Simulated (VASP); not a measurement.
# NaW (F-43m) in VASP: single point with PBE

Aim: the single point of NaW with PBE.

Program: VASP 6.6.1. These are calculated values, not measurements. Logs are shortened: lines on timing, memory, paths and dates and some standing lists are left out, and cuts for length are marked.

## 1. The cell of the first run

It takes space group F-43m (No. 216, cubic). The conventional cell has a = 6.323 Å, b = 6.323 Å, c = 6.323 Å, α = 90.00°, β = 90.00°, γ = 90.00°. Na (site symmetry -43m) has 4 W at 2.74 Å within 3.6 Å. W (site symmetry -43m) has 4 Na at 2.74 Å within 3.6 Å.

## 2. Single point, PBE

POSCAR

```
NaW
1.0
    0.0000000000      3.1614475018      3.1614475018
    3.1614475018      0.0000000000      3.1614475018
    3.1614475018      3.1614475018      0.0000000000
Na W
1 1
Direct
    0.0000000000      0.0000000000      0.0000000000
    0.2500000000      0.2500000000      0.2500000000
```

INCAR.step1

```
SYSTEM = NaW
ALGO = Normal
EDIFF = 1E-6
ENCUT = 400
GGA = PE
GGA_COMPAT = .False.
ISIF = 2
ISMEAR = 0
LASPH = .True.
LCHARG = .True.
LMAXMIX = 4
LORBIT = 11
LREAL = .False.
LWAVE = .False.
NBANDS = 18
NEDOS = 2001
NELM = 120
PREC = Accurate
SIGMA = 0.1
```

KPOINTS.step1

```
k-points
0
Gamma
  16 16 16
  0 0 0
```

INCAR.step2

```
SYSTEM = NaW
ALGO = Normal
EDIFF = 1E-6
ENCUT = 400
GGA = PE
GGA_COMPAT = .False.
ICHARG = 11
ISIF = 2
ISMEAR = -5
LASPH = .True.
LCHARG = .False.
LMAXMIX = 4
LORBIT = 10
LREAL = .False.
LWAVE = .False.
NEDOS = 1001
NELM = 120
PREC = Accurate
SIGMA = 0.1
```

KPOINTS.step2

```
k-points
0
Gamma
  24 24 24
  0 0 0
```

Potentials or basis: VASP PAW PBE potentials, release 64 (Na_pv, W_sv).

Started as:

```
> cat potpaw_PBE.64/Na_pv/POTCAR potpaw_PBE.64/W_sv/POTCAR > POTCAR
> cp INCAR.step1 INCAR
> cp KPOINTS.step1 KPOINTS
> mpirun -np 1 vasp_std > vasp.out
> cp INCAR.step2 INCAR
> cp KPOINTS.step2 KPOINTS
> mpirun -np 1 vasp_std > vasp.out
```

OUTCAR:

```text
SYSTEM = NaW
   EDIFF = 1E-6
   ENCUT = 400
   GGA = PE
   ICHARG = 11
   ISIF = 2
   ISMEAR = -5
   LASPH = .True.
   LORBIT = 10
   LREAL = .False.
   NELM = 120
   PREC = Accurate

 ion  position               nearest neighbor table
   1  0.000  0.000  0.000-   2 2.74   2 2.74   2 2.74   2 2.74
   2  0.250  0.250  0.250-   1 2.74   1 2.74   1 2.74   1 2.74

  LATTYP: Found a face centered cubic cell.
 ALAT       =     6.3228950036

  Lattice vectors:

 A1 = (   0.0000000000,   3.1614475018,   3.1614475018)
 A2 = (   3.1614475018,   0.0000000000,   3.1614475018)
 A3 = (   3.1614475018,   3.1614475018,   0.0000000000)

Analysis of symmetry for initial positions (statically):
=====================================================================
 Subroutine PRICEL returns:
 Original cell was already a primitive cell.

 Routine SETGRP: Setting up the symmetry group for a
 face centered cubic supercell.

 Subroutine GETGRP returns: Found 24 space group operations
 (whereof 24 operations were pure point group operations)
 out of a pool of 48 trial point group operations.

The static configuration has the point symmetry T_d .

Analysis of symmetry for dynamics (positions and initial velocities):
=====================================================================
 Subroutine PRICEL returns:
 Original cell was already a primitive cell.

 Routine SETGRP: Setting up the symmetry group for a
 face centered cubic supercell.

 Subroutine GETGRP returns: Found 24 space group operations
 (whereof 24 operations were pure point group operations)
 out of a pool of 48 trial point group operations.

The dynamic configuration has the point symmetry T_d .

 Subroutine INISYM returns: Found 24 space group operations
 (whereof 24 operations are pure point group operations),
 and found     1 'primitive' translations

----------------------------------------------------------------------------------------

                                     Primitive cell

  volume of cell :      63.1958

  direct lattice vectors                    reciprocal lattice vectors
     0.000000000  3.161447502  3.161447502    -0.158155402  0.158155402  0.158155402
     3.161447502  0.000000000  3.161447502     0.158155402 -0.158155402  0.158155402
     3.161447502  3.161447502  0.000000000     0.158155402  0.158155402 -0.158155402

  length of vectors
     4.470961934  4.470961934  4.470961934     0.273933191  0.273933191  0.273933191

  position of ions in fractional coordinates (direct lattice)
     0.000000000  0.000000000  0.000000000
     0.250000000  0.250000000  0.250000000

  ion indices of the primitive-cell ions
   primitive index   ion index
                 1           1
                 2           2

----------------------------------------------------------------------------------------

 KPOINTS: k-points

Automatic generation of k-mesh.
 Grid dimensions read from file:
 generate k-points for:   24   24   24

 Generating k-lattice:

  Cartesian coordinates                     Fractional coordinates (reciprocal lattice)
    -0.006589808  0.006589808  0.006589808     0.041666667  0.000000000  0.000000000
     0.006589808 -0.006589808  0.006589808     0.000000000  0.041666667  0.000000000
     0.006589808  0.006589808 -0.006589808     0.000000000  0.000000000  0.041666667

  Length of vectors
     0.011413883  0.011413883  0.011413883

  Shift w.r.t. Gamma in fractional coordinates (k-lattice)
     0.000000000  0.000000000  0.000000000

 TETIRR: Found   1864 inequivalent tetrahedra from    82944

 Subroutine IBZKPT returns following result:
 ===========================================

 Found    413 irreducible k-points:

 Following reciprocal coordinates:
            Coordinates               Weight
  0.000000  0.000000  0.000000      1.000000
  0.041667  0.000000  0.000000      8.000000
  0.083333  0.000000  0.000000      8.000000
  0.125000  0.000000  0.000000      8.000000
  0.166667  0.000000  0.000000      8.000000
  0.208333  0.000000  0.000000      8.000000
[... 16 lines left out ...]
  0.416667  0.041667  0.000000     24.000000
  0.458333  0.041667  0.000000     24.000000
 [... further k-points ...]
   k-points           NKPTS =    413   k-points in BZ     NKDIM =    413   number of bands    NBANDS=     14
   number of dos      NEDOS =   1001   number of ions     NIONS =      2
   total plane-waves  NPLWV =  27000
   dimension x,y,z NGX =    30 NGY =   30 NGZ =   30
   dimension x,y,z NGXF=    60 NGYF=   60 NGZF=   60
   ions per type =               1   1
   NGX,Y,Z   is equivalent  to a cutoff of  11.16, 11.16, 11.16 a.u.
   NGXF,Y,Z  is equivalent  to a cutoff of  22.31, 22.31, 22.31 a.u.
 SYSTEM =  NaW
   PREC   = accura    normal or accurate (medium, high low for compatibility)
   ISTART =      0    job   : 0-new  1-cont  2-samecut
   ICHARG =     11    charge: 1-file 2-atom 10-const
   ISPIN  =      1    spin polarized calculation?
   LNONCOLLINEAR =      F non collinear calculations
   LSORBIT =      F    spin-orbit coupling
   LASPH  =      T    aspherical Exc in radial PAW
   ENCUT  =  400.0 eV  29.40 Ry    5.42 a.u.   7.29  7.29  7.29*2*pi/ulx,y,z
   NELM   =    120;   NELMIN=  2; NELMDL=  0     # of ELM steps
   EDIFF  = 0.1E-05   stopping-criterion for ELM
   LREAL  =      F    real-space projection
   EDIFFG = 0.1E-04   stopping-criterion for IOM
   NSW    =      0    number of steps for IOM
   IBRION =     -1    ionic relax: 0-MD 1-quasi-New 2-CG
   NFREE  =      0    steps in history (QN), initial steepest desc. (CG)
   ISIF   =      2    stress and relaxation
   ISYM   =      2    0-nonsym 1-usesym 2-fastsym
   POTIM  = 0.5000    time-step for ionic-motion
   TEBEG  =    0.0;   TEEND  =   0.0 temperature during run
   PSTRESS=    0.0 pullay stress
   NELECT =      21.0000    total number of electrons
   NUPDOWN=      -1.0000    fix difference up-down
   EMIN   =  10.00;   EMAX   =-10.00  energy-range for DOS
   EFERMI =   0.00;   METHOD = LEGACY
   ISMEAR =    -5;   SIGMA  =   0.10  broadening in eV -4-tet -1-fermi 0-gaus
   EFERMI_NEDOS =   21; number of points for ismear=-14 and -15
   IALGO  =     38    algorithm
   IMIX   =      4    mixing-type and parameters
     AMIX     =   0.40;   BMIX     =  1.00
     AMIX_MAG =   1.60;   BMIX_MAG =  1.00
  volume/ion in A,a.u.               =      31.60       213.23
  Fermi-wavevector in a.u.,A,eV,Ry     =   1.133928  2.142812 17.494257  1.285792
  Thomas-Fermi vector in A             =   2.270631
   LORBIT       =     10    0 simple, 1 ext, 2 COOP (PROOUT), +10 PAW based schemes
   GGA     = PE    functional components
   LHFCALC =     F    Hartree Fock is set to
   AEXX    =    0.0000 exact exchange contribution
   IVDW    =     0    specifies the selected vdW correction
   LEPSILON=     F    determine dielectric tensor
   LRPA    =     F    only Hartree local field effects (RPA)
 non-spin polarized calculation
 Fermi weights with tetrahedron method with Bloechl corrections
  energy-cutoff  :      400.00
  volume of cell :       63.20
 maximum number of plane-waves:      1174
 NGX is ok and might be reduce to    30

 number of electron      21.0000018 magnetization

 Free energy of the ion-electron system (eV)
  ---------------------------------------------------
  ext. energy  EPLUGINS =         0.00000000
  ---------------------------------------------------
  free energy    TOTEN  =        -5.44721329 eV

  energy without entropy =       -5.44721329  energy(sigma->0) =       -5.44721329

 E-fermi :   1.4466     XC(G=0):  -8.4004

 val. band max:        1.4841934964   @ k =  -0.4167   0.4167   0.0000
 cond. band min:       1.4398567842   @ k =   0.2500   0.2083   0.0417
 fundamental gap:     -0.0443367122
 Fermi energy:         1.4466177039

 k-point     1 :       0.0000    0.0000    0.0000
  band No.  band energies     occupation
      1     -72.7113      2.00000
      2     -36.8874      2.00000
      3     -36.8874      2.00000
      4     -36.8874      2.00000
      5     -21.9410      2.00000
      6     -21.9410      2.00000
      7     -21.9410      2.00000
      8      -2.7084      2.00000
      9       1.1856      2.00000
     10       1.1856      2.00000
     11       1.1856      2.00000
     12       1.6063      0.00000
     13       1.6063      0.00000
     14       8.6785      0.00000

 k-point     2 :       0.0417    0.0000    0.0000
  band No.  band energies     occupation
      1     -72.7113      2.00000
      2     -36.8875      2.00000
      3     -36.8874      2.00000
      4     -36.8874      2.00000
      5     -21.9413      2.00000
      6     -21.9410      2.00000
      7     -21.9410      2.00000
      8      -2.6863      2.00000
      9       1.1803      2.00000
     10       1.1912      2.00000
     11       1.1912      2.00000
     12       1.6041      0.00000
     13       1.6041      0.00000
     14       8.4575      0.00000

 k-point     3 :       0.0833    0.0000    0.0000
  band No.  band energies     occupation
      1     -72.7113      2.00000
      2     -36.8877      2.00000
      3     -36.8875      2.00000
      4     -36.8875      2.00000
      5     -21.9415      2.00000
      6     -21.9410      2.00000
      7     -21.9410      2.00000
      8      -2.6204      2.00000
      9       1.1653      2.00000
     10       1.2067      2.00000
     11       1.2067      2.00000
     12       1.5989      0.00000
     13       1.5989      0.00000
     14       7.9268      0.00000
[... 324 lines left out ...]
 k-point    23 :       0.4167    0.0417    0.0000
  band No.  band energies     occupation
      1     -72.7113      2.00000
      2     -36.8912      2.00000
      3     -36.8884      2.00000
      4     -36.8883      2.00000
      5     -21.9450      2.00000
      6     -21.9401      2.00000
      7     -21.9401      2.00000
      8      -1.0148      2.00000
      9       1.1549      2.00000
     10       1.1888      2.00000
     11       1.2096      2.00000
     12       1.8532      0.00000
     13       1.8909      0.00000
     14       2.8557      0.00000

 k-point    24 :       0.4583    0.0417    0.0000
  band No.  band energies     occupation
      1     -72.7113      2.00000
      2     -36.8914      2.00000
      3     -36.8885      2.00000
      4     -36.8884      2.00000
      5     -21.9453      2.00000
      6     -21.9401      2.00000
      7     -21.9400      2.00000
      8      -0.8315      2.00000
      9       1.1724      2.00000
     10       1.1964      2.00000
     11       1.2919      2.00000
     12       1.9063      0.00000
     13       1.9188      0.00000
     14       2.3795      0.00000

 [... further k-points ...]
[... 5 lines left out ...]
  --------------------------------------------------------------------------------------
  -------------------------------------------------------------------------------------
  Total       -0.1210975     -0.1210975     -0.1210975      0.0000000      0.0000000      0.0000000
  in kB       -3.0701382     -3.0701382     -3.0701382      0.0000000      0.0000000      0.0000000
  external PRESSURE =      -3.0701382 kB  Pullay stress =       0.0000000 kB

 VOLUME and BASIS-vectors are now :
 -----------------------------------------------------------------------------
  energy-cutoff  :      400.00
  volume of cell :       63.20
      direct lattice vectors                 reciprocal lattice vectors
     0.000000000  3.161447502  3.161447502    -0.158155402  0.158155402  0.158155402
     3.161447502  0.000000000  3.161447502     0.158155402 -0.158155402  0.158155402
     3.161447502  3.161447502  0.000000000     0.158155402  0.158155402 -0.158155402

 POSITION                                       TOTAL-FORCE (eV/Angst)
 -----------------------------------------------------------------------------------
      0.00000      0.00000      0.00000        -0.000000     -0.000000     -0.000000
      1.58072      1.58072      1.58072         0.000000      0.000000      0.000000
 -----------------------------------------------------------------------------------
    total drift:                                0.000000      0.000000      0.000000

  FREE ENERGIE OF THE ION-ELECTRON SYSTEM (eV)
  ---------------------------------------------------
  free  energy   TOTEN  =        -5.4472132928 eV

  energy  without entropy=       -5.4472132928  energy(sigma->0) =       -5.44721329

 total charge

# of ion       s       p       d       tot
------------------------------------------
    1        0.167   6.017   0.000   6.184
    2        2.435   5.980   3.246  11.661
--------------------------------------------------
tot          2.601  11.997   3.246  17.844
```

Run time: 3.2 min. Hardware: 1 thread of Intel Xeon 8481C, shared host; peak memory 0.37 GiB.

What came out:

| Item | Value |
| --- | --- |
| Valence electrons inside the program's atomic spheres | Na 6.18; W 11.66 |

Caveat: spin-orbit coupling is left out, which moves the levels of the heavy elements.
